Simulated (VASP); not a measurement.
Here is a VASP 6.6.1 calculation.

The input INCAR:

```
PREC     = Accurate       # precision mode
ENCUT    = 520            # plane-wave cutoff, eV
EDIFF    = 1E-6           # SCF threshold, eV
ISMEAR   = 0              # smearing method
SIGMA    = 0.1            # smearing width, eV
LREAL    = False          # projectors in reciprocal space
LASPH    = True           # aspherical terms in the spheres
NELM     = 80             # most SCF steps
ALGO     = Normal         # electronic algorithm
ISIF     = 2              # what is computed and relaxed
LWAVE    = False          # write WAVECAR
LCHARG   = False          # write CHGCAR
GGA      = PE             # functional
NBANDS   = 26             # bands
```

KPOINTS

```
regular mesh
0
Gamma
  6 6 4
```

The input POSCAR:

```
GaSb
1.0
    3.9480000000      0.0000000000      0.0000000000
   -1.9740000000      3.4190682900      0.0000000000
    0.0000000000      0.0000000000      6.5046838500
Ga Sb
2 2
Direct
    0.0000000000      0.0000000000      0.0000000000
    0.0000000000      0.0000000000      0.5000000000
    0.3333333300      0.6666666700      0.7500000000
    0.6666666700      0.3333333300      0.2500000000
```

Potentials or basis: VASP PAW PBE potentials, release 64 (Ga_d, Sb).

Launch:

```bash
$ cat potpaw_PBE.64/Ga_d/POTCAR potpaw_PBE.64/Sb/POTCAR > POTCAR
$ mpirun -np 1 vasp_std > vasp.out
```

Task: Predict the pressure.

Result: 8.6 GPa.

Task: Estimate the band gap on the k mesh.

Result: Zero (bands 18 and 19 overlap by 4.02 eV).

Stress tensor (GPa, compression positive):
```
 7.77  0.00  0.00
 0.00  7.77  0.00
 0.00  0.00 10.13
```

Caveat: the cell stands under pressure; spin-orbit coupling is left out, which moves the levels of the heavy elements.

The PBE single point behind this (4 atoms in its input) took 23 s (wall time) on one MPI rank of AMD EPYC 9R45 (Zen 5). The host was shared with other jobs.
